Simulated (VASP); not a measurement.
Here is a VASP 6.6.1 calculation.

POSCAR

```
AgBiBr2
1.0
   -3.9372196800      3.9378662000      3.6161826200
    3.9370128300     -3.9380270900      3.6161316500
    3.9368939200      3.9377013200     -3.6163574900
Br Bi Ag
4 2 2
Direct
    0.6805520000      0.1811260000      0.8568940000
    0.1815200000      0.3147970000      0.5088660000
    0.3167820000      0.8190430000      0.1383850000
    0.8042910000      0.6805470000      0.5033070000
    0.2531090000      0.2524570000      0.0056620000
    0.7624990000      0.7563530000      0.9895500000
    0.2494560000      0.7456630000      0.5021020000
    0.7537450000      0.2527880000      0.5057850000
```

INCAR.step1

```
SYSTEM = AgBiBr2
ALGO = Normal
EDIFF = 1E-5
ENCUT = 520
GGA = PE
ISIF = 2
ISMEAR = -1
LASPH = .TRUE.
LCHARG = .FALSE.
LREAL = .FALSE.
LWAVE = .TRUE.
NBANDS = 50
NELM = 100
PREC = Accurate
SIGMA = 0.1
```

The input INCAR.step2:

```
SYSTEM = AgBiBr2
AEXX = 0.25
ALGO = Normal
EDIFF = 1E-6
ENCUT = 520
GGA = PE
ISIF = 2
ISMEAR = -1
ISTART = 1
LASPH = .TRUE.
LCHARG = .FALSE.
LHFCALC = .TRUE.
LREAL = .FALSE.
LWAVE = .FALSE.
NBANDS = 50
NELM = 100
PREC = Accurate
PRECFOCK = Fast
SIGMA = 0.1
```

KPOINTS

```
k-points
0
G
  2 2 2
  0 0 0
```

Potentials or basis: VASP PAW PBE potentials, release 64 (Br, Bi_d, Ag).

Launch:

```bash
$ cat potpaw_PBE.64/Br/POTCAR potpaw_PBE.64/Bi_d/POTCAR potpaw_PBE.64/Ag/POTCAR > POTCAR
$ cp INCAR.step1 INCAR
$ mpirun -np 1 vasp_std > vasp.out
$ cp INCAR.step2 INCAR
$ mpirun -np 1 vasp_std > vasp.out
```

(1) Estimate the band gap on the k mesh.

(2) What does it give for the largest force?

(3) Predict the pressure.

## Answers

(1) zero (bands 40 and 41 overlap by 2.58 eV).

(2) 0.766 eV/Å.

(3) -0.9 GPa.

Caveat: the k points lie up to 0.59 Å⁻¹ apart, too coarse for converged energies and pressures of a metal; the PAW data sets were made with another functional, which shifts forces and pressure a little; spin-orbit coupling is left out, which moves the levels of the heavy elements.

Timing: the PBE0 single point behind this (8 atoms in its input) needed 24 min on one MPI rank of Intel Xeon 6975P-C (Granite Rapids). The host was shared with other jobs.
